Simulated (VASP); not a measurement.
Input of a VASP 6.6.1 run:

The input INCAR:

```
SYSTEM = Dy
PREC = Accurate
ENCUT = 600
EDIFF = 1E-6
ISMEAR = -1
SIGMA = 0.05
LREAL = .False.
LASPH = .True.
NELM = 200
ALGO = Normal
ISIF = 2
LWAVE = .False.
LCHARG = .False.
ISPIN = 2
MAGMOM = 5 5
LORBIT = 11
LMAXMIX = 6
GGA = PE
NBANDS = 31
GGA_COMPAT = .False.
```

The input KPOINTS:

```
regular mesh
0
Gamma
  6 6 4
  0 0 0
```

POSCAR

```
Dy
1.0
    3.5900000000      0.0000000000      0.0000000000
   -1.7950000000      3.1090312000      0.0000000000
    0.0000000000      0.0000000000      5.6500000000
Dy
2
Direct
    0.3333333330      0.6666666670      0.2500000000
    0.6666666670      0.3333333330      0.7500000000
```

Potentials or basis: VASP PAW PBE potentials, release 64 (Dy).

Launch:

```bash
$ cat potpaw_PBE.64/Dy/POTCAR > POTCAR
$ mpirun -np 1 vasp_std > vasp.out
```

(1) Estimate the pressure.

(2) Estimate the net moment.

(3) What does it give for the site moments?

Answers

(1) 2.5 GPa.

(2) 9.56 μB per cell.

(3) Dy +4.62 μB.

Caveat: the magnetic or orbital state may not be the lowest.

The PBE single point behind this (2 atoms in its input) took 5 min on one MPI rank of Intel Xeon 8481C. The host was shared with other jobs.
